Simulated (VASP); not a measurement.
The system is ZnTe4Ru2.

```xyz
7
Lattice="0.0000 5.9608 0.0000 5.9608 0.0000 0.0000 2.9804 2.9804 -5.9589" Properties=species:S:1:pos:R:3 pbc="T T T"
Ru    2.9804    2.9804    0.0000
Ru    2.9804    5.9608   -2.9794
Zn    0.0000    0.0000    0.0000
Te    4.4706    4.4706   -4.4692
Te    1.4902    4.4706   -1.4897
Te    7.4510    7.4510   -4.4692
Te    4.4706    1.4902   -1.4897
```

```yaml
Program: VASP 6.6.1
Task: relaxation of cell and atoms
Functional: PBE
Potentials_or_basis: VASP PAW PBE potentials, release 64 (Ru_pv, Zn, Te)
Cutoff: 600 eV
k_mesh: 4 × 4 × 4
Occupations: gaussian, width 0.1329 eV
Spin: no spin polarisation
```

At the start: pressure -1.0 GPa; volume 30.25 Å³/atom.

Question: Where does the relaxation end?

Answer: Over 28 steps the energy falls by 43.7 meV/atom and the volume is 28.74 Å³/atom (-5.0 %); space group I-4 (No. 82, to 0.1 Å) before and after.

Step by step:
| step | energy change (eV) | largest force (eV/Å) | pressure (GPa) | volume (Å³) |
| --- | --- | --- | --- | --- |
| 1 | 0.0000 | 1.0129 | -0.96 | 211.73 |
| 2 | -0.1507 | 0.5735 | 0.95 | 206.23 |
| 3 | -0.1637 | 0.4880 | 1.84 | 204.06 |
| 4 | -0.2501 | 0.1972 | 0.14 | 209.75 |
| 5 | -0.2547 | 0.1298 | -0.30 | 211.50 |
| 6 | -0.2547 | 0.1247 | -0.36 | 211.65 |
| 7 | -0.2621 | 0.1549 | -0.14 | 210.44 |
| 8 | -0.2700 | 0.2809 | 0.54 | 207.19 |
| 9 | -0.2734 | 0.2682 | 0.45 | 207.11 |
| 10 | -0.2817 | 0.2314 | 0.21 | 206.86 |
| 11 | -0.2885 | 0.1791 | -0.28 | 206.34 |
| 12 | -0.2920 | 0.1665 | -0.24 | 205.64 |
| 13 | -0.2997 | 0.1309 | -0.02 | 203.57 |
| 14 | -0.3020 | 0.0897 | 0.44 | 199.44 |
| 15 | -0.3033 | 0.0975 | 0.28 | 200.96 |
| 16 | -0.3045 | 0.0463 | -0.19 | 201.57 |
| 17 | -0.3047 | 0.0446 | -0.06 | 201.39 |
| 18 | -0.3052 | 0.0273 | -0.03 | 201.16 |
| 19 | -0.3054 | 0.0158 | 0.04 | 200.77 |
| 20 | -0.3057 | 0.0160 | 0.00 | 200.91 |
| 21 | -0.3057 | 0.0276 | -0.06 | 201.06 |
| 22 | -0.3059 | 0.0207 | 0.00 | 200.94 |
| 23 | -0.3060 | 0.0181 | 0.03 | 200.87 |
| 24 | -0.3060 | 0.0178 | 0.09 | 200.74 |
| 25 | -0.3060 | 0.0170 | 0.05 | 200.82 |
| 26 | -0.3061 | 0.0159 | 0.03 | 200.96 |
| 27 | -0.3062 | 0.0146 | -0.02 | 201.23 |
| 28 | -0.3062 | 0.0032 | 0.03 | 201.18 |

Final structure:
```xyz
7
Lattice="0.0000 5.9547 0.0000 5.9547 0.0000 0.0000 2.9773 2.9773 -5.6738" Properties=species:S:1:pos:R:3 pbc="T T T"
Ru    2.9773    2.9773    0.0000
Ru    2.9773    5.9547   -2.8369
Zn    0.0000    0.0000    0.0000
Te    4.6049    4.4771   -4.1173
Te    1.4998    4.3271   -1.5565
Te    7.3044    7.4322   -4.1173
Te    4.4549    1.6275   -1.5565
```

Time and hardware: the PBE cell relaxation behind this (7 atoms in its input) took 25 min on one MPI rank of AMD EPYC 9R45 (Zen 5). Launch command: `mpirun -np 1 vasp_std > vasp.out`. The host was shared with other jobs.
